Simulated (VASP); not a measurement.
# Nb16N (a cell with a defect) in VASP: single point with PBE

Aim: the single point of Nb16N (a cell with a defect) with PBE.

Everything below comes from runs of VASP 6.6.1. Logs are shortened: lines on timing, memory, paths and dates and some standing lists are left out, and cuts for length are marked.

### 1 The cell of the first run

The cell holds a defect, 17 atoms: a = 6.600 Å, b = 6.600 Å, c = 6.600 Å, α = 90.00°, β = 90.00°, γ = 90.00°.

### 2 Single point, PBE

The input, INCAR:

```
SYSTEM = Nb16N
PREC = Accurate
ENCUT = 520
EDIFF = 1E-6
ISMEAR = -1
SIGMA = 0.1
LREAL = .FALSE.
LASPH = .TRUE.
NELM = 120
ALGO = Normal
ISIF = 2
LWAVE = .FALSE.
LCHARG = .FALSE.
GGA = PE
NBANDS = 120
GGA_COMPAT = .FALSE.
```

The input, KPOINTS:

```
regular mesh
0
G
  2 2 2
  0 0 0
```

The input, POSCAR:

```
Nb16N
1.0
    6.6000000000      0.0000000000      0.0000000000
    0.0000000000      6.6000000000      0.0000000000
    0.0000000000      0.0000000000      6.6000000000
Nb N
16 1
Direct
    0.0432424242      0.0005303030     -0.0025151515
    0.4615909091      0.0030151515     -0.0249393939
   -0.0131212121      0.5092575758      0.0029545455
   -0.0113787879      0.0098636364      0.4881363636
    0.2524545455      0.2779090909      0.2648484848
    0.5118636364      0.5048030303      0.0032878788
    0.4996969697     -0.0035303030      0.5127727273
    0.7485757576      0.2462575758      0.2450303030
   -0.0075454545      0.5010151515      0.5116818182
    0.2558181818      0.7637424242      0.2574545455
    0.2517121212      0.2782424242      0.7472878788
    0.5039696970      0.5088636364      0.5065000000
    0.7533939394      0.7427727273      0.2517121212
    0.7502727273      0.2626060606      0.7518030303
    0.2345303030      0.7604545455      0.7325757576
    0.7636212121      0.7505909091      0.7496060606
    0.7412575758      0.0074696970     -0.0166060606
```

Potentials or basis: VASP PAW PBE potentials, release 64 (Nb_sv, N).

Run with:

```
> cat potpaw_PBE.64/Nb_sv/POTCAR potpaw_PBE.64/N/POTCAR > POTCAR
> mpirun -np 1 vasp_std > vasp.out
```

OUTCAR:

```text
SYSTEM = Nb16N
   PREC = Accurate
   ENCUT = 520
   EDIFF = 1E-6
   ISMEAR = -1
   LREAL = .FALSE.
   LASPH = .TRUE.
   NELM = 120
   ISIF = 2
   GGA = PE

 ion  position               nearest neighbor table
   1  0.043  0.001  0.997-  17 2.00  15 2.68  10 2.71   2 2.77  11 2.82   5 2.89  16 2.97   8 3.01

   2  0.462  0.003  0.975-  17 1.85  15 2.71  11 2.73   1 2.77  10 2.80  14 2.96   5 2.98  16 2.99

   3  0.987  0.509  0.003-  13 2.73  16 2.74  14 2.80   8 2.84  11 2.87   5 2.90  15 2.93  10 2.97

   4  0.989  0.010  0.488-   8 2.74  15 2.82  13 2.82  10 2.84  16 2.85  14 2.88   5 2.89  11 3.01

   5  0.252  0.278  0.265-  12 2.76   9 2.79   6 2.86   4 2.89   1 2.89   3 2.90   7 2.96   2 2.98

   6  0.512  0.505  0.003-  13 2.77  14 2.79   8 2.81  11 2.84   5 2.86  16 2.86  10 2.93
   7  0.500  0.996  0.513-  15 2.76  10 2.79  16 2.85  14 2.88  11 2.92   8 2.92  13 2.93   5 2.96

   8  0.749  0.246  0.245-  17 2.34   4 2.74   6 2.81   3 2.84   9 2.92   7 2.92  12 2.93   1 3.01

   9  0.992  0.501  0.512-  16 2.73  11 2.74  14 2.75  15 2.76   5 2.79  13 2.82   8 2.92  10 2.97

  10  0.256  0.764  0.257-   1 2.71   7 2.79   2 2.80   4 2.84  12 2.87   6 2.93   3 2.97   9 2.97

  11  0.252  0.278  0.747-   2 2.73   9 2.74  12 2.76   1 2.82   6 2.84   3 2.87   7 2.92   4 3.01

  12  0.504  0.509  0.507-  11 2.76   5 2.76  14 2.81  13 2.81  16 2.84  15 2.85  10 2.87   8 2.93

  13  0.753  0.743  0.252-   3 2.73   6 2.77  12 2.81   4 2.82   9 2.82   7 2.93
  14  0.750  0.263  0.752-  17 2.27   9 2.75   6 2.79   3 2.80  12 2.81   4 2.88   7 2.88   2 2.96

  15  0.235  0.760  0.733-   1 2.68   2 2.71   7 2.76   9 2.76   4 2.82  12 2.85   3 2.93
  16  0.764  0.751  0.750-  17 2.30   9 2.73   3 2.74  12 2.84   7 2.85   4 2.85   6 2.86   1 2.97
                             2 2.99
  17  0.741  0.007  0.983-   2 1.85   1 2.00  14 2.27  16 2.30   8 2.34

  LATTYP: Found a simple cubic cell.
 ALAT       =     6.6000000000

  Lattice vectors:

 A1 = (   6.6000000000,   0.0000000000,   0.0000000000)
 A2 = (   0.0000000000,   6.6000000000,   0.0000000000)
 A3 = (   0.0000000000,   0.0000000000,   6.6000000000)

Analysis of symmetry for initial positions (statically):
=====================================================================
 Subroutine PRICEL returns:
 Original cell was already a primitive cell.

 Routine SETGRP: Setting up the symmetry group for a
 simple cubic supercell.

 Subroutine GETGRP returns: Found  1 space group operations
 (whereof  1 operations were pure point group operations)
 out of a pool of 48 trial point group operations.

The static configuration has the point symmetry C_1 .

Analysis of symmetry for dynamics (positions and initial velocities):
=====================================================================
 Subroutine PRICEL returns:
 Original cell was already a primitive cell.

 Routine SETGRP: Setting up the symmetry group for a
 simple cubic supercell.

 Subroutine GETGRP returns: Found  1 space group operations
 (whereof  1 operations were pure point group operations)
 out of a pool of 48 trial point group operations.

The dynamic configuration has the point symmetry C_1 .

 Subroutine INISYM returns: Found  1 space group operations
 (whereof  1 operations are pure point group operations),
 and found     1 'primitive' translations

----------------------------------------------------------------------------------------

                                     Primitive cell

  volume of cell :     287.4960

  direct lattice vectors                    reciprocal lattice vectors
     6.600000000  0.000000000  0.000000000     0.151515152  0.000000000  0.000000000
     0.000000000  6.600000000  0.000000000     0.000000000  0.151515152  0.000000000
     0.000000000  0.000000000  6.600000000     0.000000000  0.000000000  0.151515152

  length of vectors
     6.600000000  6.600000000  6.600000000     0.151515152  0.151515152  0.151515152

  position of ions in fractional coordinates (direct lattice)
     0.043242424  0.000530303  0.997484849
     0.461590909  0.003015152  0.975060606
     0.986878788  0.509257576  0.002954546
     0.988621212  0.009863636  0.488136364
     0.252454546  0.277909091  0.264848485
     0.511863636  0.504803030  0.003287879
[... 9 lines left out ...]
     0.763621212  0.750590909  0.749606061
     0.741257576  0.007469697  0.983393939

  ion indices of the primitive-cell ions
   primitive index   ion index
                 1           1
                 2           2
                 3           3
                 4           4
                 5           5
                 6           6
[... 9 lines left out ...]
                16          16
                17          17

----------------------------------------------------------------------------------------

 KPOINTS: regular mesh

Automatic generation of k-mesh.
 Grid dimensions read from file:
 generate k-points for:    2    2    2

 Generating k-lattice:

  Cartesian coordinates                     Fractional coordinates (reciprocal lattice)
     0.075757576  0.000000000  0.000000000     0.500000000  0.000000000  0.000000000
     0.000000000  0.075757576  0.000000000     0.000000000  0.500000000  0.000000000
     0.000000000  0.000000000  0.075757576     0.000000000  0.000000000  0.500000000

  Length of vectors
     0.075757576  0.075757576  0.075757576

  Shift w.r.t. Gamma in fractional coordinates (k-lattice)
     0.000000000  0.000000000  0.000000000

 Subroutine IBZKPT returns following result:
 ===========================================

 Found      8 irreducible k-points:

 Following reciprocal coordinates:
            Coordinates               Weight
  0.000000  0.000000  0.000000      1.000000
  0.500000  0.000000  0.000000      1.000000
  0.000000  0.500000  0.000000      1.000000
  0.000000  0.000000  0.500000      1.000000
  0.500000  0.500000  0.000000      1.000000
  0.000000  0.500000  0.500000      1.000000
  0.500000  0.000000  0.500000      1.000000
  0.500000  0.500000  0.500000      1.000000
   k-points           NKPTS =      8   k-points in BZ     NKDIM =      8   number of bands    NBANDS=    120
   number of dos      NEDOS =    301   number of ions     NIONS =     17
   total plane-waves  NPLWV = 125000
   dimension x,y,z NGX =    50 NGY =   50 NGZ =   50
   dimension x,y,z NGXF=   100 NGYF=  100 NGZF=  100
   ions per type =              16   1
   NGX,Y,Z   is equivalent  to a cutoff of  12.59, 12.59, 12.59 a.u.
   NGXF,Y,Z  is equivalent  to a cutoff of  25.19, 25.19, 25.19 a.u.
 SYSTEM =  Nb16N
   PREC   = accura    normal or accurate (medium, high low for compatibility)
   ISTART =      0    job   : 0-new  1-cont  2-samecut
   ICHARG =      2    charge: 1-file 2-atom 10-const
   ISPIN  =      1    spin polarized calculation?
   LNONCOLLINEAR =      F non collinear calculations
   LSORBIT =      F    spin-orbit coupling
   LASPH  =      T    aspherical Exc in radial PAW
   ENCUT  =  520.0 eV  38.22 Ry    6.18 a.u.  12.27 12.27 12.27*2*pi/ulx,y,z
   NELM   =    120;   NELMIN=  2; NELMDL= -5     # of ELM steps
   EDIFF  = 0.1E-05   stopping-criterion for ELM
   LREAL  =      F    real-space projection
   EDIFFG = 0.1E-04   stopping-criterion for IOM
   NSW    =      0    number of steps for IOM
   IBRION =     -1    ionic relax: 0-MD 1-quasi-New 2-CG
   NFREE  =      0    steps in history (QN), initial steepest desc. (CG)
   ISIF   =      2    stress and relaxation
   ISYM   =      2    0-nonsym 1-usesym 2-fastsym
   POTIM  = 0.5000    time-step for ionic-motion
   TEBEG  =    0.0;   TEEND  =   0.0 temperature during run
   PSTRESS=    0.0 pullay stress
   NELECT =     213.0000    total number of electrons
   NUPDOWN=      -1.0000    fix difference up-down
   EMIN   =  10.00;   EMAX   =-10.00  energy-range for DOS
   EFERMI =   0.00;   METHOD = LEGACY
   ISMEAR =    -1;   SIGMA  =   0.10  broadening in eV -4-tet -1-fermi 0-gaus
   EFERMI_NEDOS =   21; number of points for ismear=-14 and -15
   IALGO  =     38    algorithm
   IMIX   =      4    mixing-type and parameters
     AMIX     =   0.40;   BMIX     =  1.00
     AMIX_MAG =   1.60;   BMIX_MAG =  1.00
  volume/ion in A,a.u.               =      16.91       114.12
  Fermi-wavevector in a.u.,A,eV,Ry     =   1.481349  2.799344 29.856560  2.194395
  Thomas-Fermi vector in A             =   2.595270
   LORBIT       =      0    0 simple, 1 ext, 2 COOP (PROOUT), +10 PAW based schemes
   GGA     = PE    functional components
   LHFCALC =     F    Hartree Fock is set to
   AEXX    =    0.0000 exact exchange contribution
   IVDW    =     0    specifies the selected vdW correction
   LEPSILON=     F    determine dielectric tensor
   LRPA    =     F    only Hartree local field effects (RPA)
 non-spin polarized calculation
  energy-cutoff  :      520.00
  volume of cell :      287.50
 maximum number of plane-waves:      7809
 NGX is ok and might be reduce to    50

 number of electron     213.0000002 magnetization

 Free energy of the ion-electron system (eV)
  ---------------------------------------------------
  ext. energy  EPLUGINS =         0.00000000
  ---------------------------------------------------
  free energy    TOTEN  =      -173.48142404 eV

  energy without entropy =     -173.02153987  energy(sigma->0) =     -173.25148196

 E-fermi :  11.5773     XC(G=0): -12.6267

 val. band max:       11.5724064176   @ k =   0.0000   0.0000   0.0000
 cond. band min:      11.5798913428   @ k =   0.0000   0.5000   0.0000
 fundamental gap:      0.0074849252
 Fermi energy:        11.5773085810

 k-point     1 :       0.0000    0.0000    0.0000
  band No.  band energies     occupation
      1     -43.0178      2.00000
      2     -42.9143      2.00000
      3     -42.8586      2.00000
      4     -42.8439      2.00000
      5     -42.8041      2.00000
      6     -42.7727      2.00000
[... 110 lines left out ...]
    117      13.4685      0.00000
    118      13.5532      0.00000
[... 845 lines left out ...]
    117      14.2688      0.00000
    118      14.3279      0.00000
 [bands above 118 left out]

------------------------ aborting loop because EDIFF is reached ----------------------------------------

  FORCE on cell =-STRESS in cart. coord.  units (eV):
  Direction    XX          YY          ZZ          XY          YZ          ZX
  --------------------------------------------------------------------------------------
  -------------------------------------------------------------------------------------
  Total       26.1460004      8.4662736      9.5245022     -0.0288100     -0.8323915     -0.0990130
  in kB      145.7082153     47.1814273     53.0787957     -0.1605542     -4.6388079     -0.5517862
  external PRESSURE =      81.9894794 kB  Pullay stress =       0.0000000 kB

 VOLUME and BASIS-vectors are now :
 -----------------------------------------------------------------------------
  energy-cutoff  :      520.00
  volume of cell :      287.50
      direct lattice vectors                 reciprocal lattice vectors
     6.600000000  0.000000000  0.000000000     0.151515152  0.000000000  0.000000000
     0.000000000  6.600000000  0.000000000     0.000000000  0.151515152  0.000000000
     0.000000000  0.000000000  6.600000000     0.000000000  0.000000000  0.151515152

 POSITION                                       TOTAL-FORCE (eV/Angst)
 -----------------------------------------------------------------------------------
      0.28540      0.00350      6.58340        -0.903938      1.020300      0.337365
      3.04650      0.01990      6.43540        -1.988533      0.281667      1.465139
      6.51340      3.36110      0.01950         1.707011     -0.201932      0.360219
      6.52490      0.06510      3.22170         1.079421      0.004633      0.492489
      1.66620      1.83420      1.74800         0.059871     -0.802706     -0.500296
      3.37830      3.33170      0.02170        -1.270228      0.449974     -0.014476
[... 9 lines left out ...]
      5.03990      4.95390      4.94740        -1.158624      0.710256      0.305292
      4.89230      0.04930      6.49040         2.743776      0.023481      0.633986
 -----------------------------------------------------------------------------------
    total drift:                                0.000054     -0.000224     -0.000291

  FREE ENERGIE OF THE ION-ELECTRON SYSTEM (eV)
  ---------------------------------------------------
  free  energy   TOTEN  =      -173.4814240427 eV

  energy  without entropy=     -173.0215398715  energy(sigma->0) =     -173.25148196
```

Run time: 14 min. Hardware: 1 thread of Oxide Virtual Turin-like, shared host; peak memory 0.41 GiB.

Results:

```
Free energy            : -173.4814 eV
Pressure               : 8.2 GPa
Largest force          : 2.816 eV/Å
Band gap on the k mesh : zero (an odd number of electrons rules out a gap without spin polarisation)
```

Forces in eV/Å, atoms in the order of the input:
```
Nb  -0.904  1.020  0.337
Nb  -1.989  0.282  1.465
Nb   1.707 -0.202  0.360
Nb   1.079  0.005  0.492
Nb   0.060 -0.803 -0.500
Nb  -1.270  0.450 -0.014
Nb  -0.337  0.929 -1.286
Nb  -0.185 -0.330 -0.134
Nb   0.407  0.466 -1.186
Nb  -0.144 -1.025  0.252
Nb  -0.338 -0.301 -0.396
Nb  -0.087 -0.085 -0.329
Nb  -0.387  0.978 -0.521
Nb   0.044 -1.246  0.263
Nb   0.760 -0.872  0.259
Nb  -1.159  0.710  0.305
N    2.744  0.023  0.634
```

Stress tensor (GPa, compression positive):
```
14.57 -0.02 -0.06
-0.02  4.72 -0.46
-0.06 -0.46  5.31
```

Caveat: the k points lie up to 0.48 Å⁻¹ apart, too coarse for converged energies and pressures of a metal; the atoms stand as in a frame of molecular dynamics.
